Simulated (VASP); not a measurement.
A run of VASP 6.6.1 is set up as follows.

Contents of INCAR:

```
SYSTEM = Si2Bi2S
PREC     = Accurate       ! precision mode
ENCUT    = 520            ! plane-wave cutoff, eV
EDIFF    = 1E-6           ! SCF threshold, eV
ISMEAR   = 0              ! smearing method
SIGMA    = 0.1            ! smearing width, eV
LREAL    = .False.        ! projectors in reciprocal space
LASPH    = .True.         ! aspherical terms in the spheres
NELM     = 60             ! most SCF steps
ALGO     = Normal         ! electronic algorithm
ISIF     = 2              ! what is computed and relaxed
LWAVE    = .False.        ! write WAVECAR
LCHARG   = .False.        ! write CHGCAR
GGA      = PE             ! functional
NBANDS   = 30             ! bands
```

File KPOINTS:

```
regular mesh
0
Gamma
  6 6 4
  0 0 0
```

File POSCAR:

```
Si2Bi2S
1.0
    4.4848385300      0.0000000000      0.0000000000
   -2.2424192600      3.8839841000      0.0000000000
    0.0000000000      0.0000000000      7.4198055600
Si Bi S
2 2 1
Direct
    0.6666666700      0.3333333300      0.3642716700
    0.3333333300      0.6666666700      0.6357283300
    0.6666666700      0.3333333300      0.7269212000
    0.3333333300      0.6666666700      0.2730788000
    0.0000000000      0.0000000000      0.0000000000
```

Potentials or basis: VASP PAW PBE potentials, release 64 (Si, Bi_d, S).

The run is started by

```console
$ cat potpaw_PBE.64/Si/POTCAR potpaw_PBE.64/Bi_d/POTCAR potpaw_PBE.64/S/POTCAR > POTCAR
$ mpirun -np 1 vasp_std > vasp.out
```

**Question.** Predict the pressure.

**Answer.** 6.1 GPa.

**Question.** Estimate the band gap on the k mesh.

**Answer.** Zero (bands 22 and 23 overlap by 0.81 eV).

**Question.** What does it give for the largest force?

**Answer.** 2.413 eV/Å.

Stress tensor (GPa, compression positive):
```
5.50 0.00 0.00
0.00 5.50 0.00
0.00 0.00 7.27
```

Caveat: the cell stands under pressure; spin-orbit coupling is left out, which moves the levels of the heavy elements; forces of over 1 eV/Å act on the atoms, so gaps and moduli don't describe the material at rest.

The PBE single point behind this (5 atoms in its input) took 2.7 min of wall time on one MPI rank of Intel Xeon 8259CL. The host was shared with other jobs.
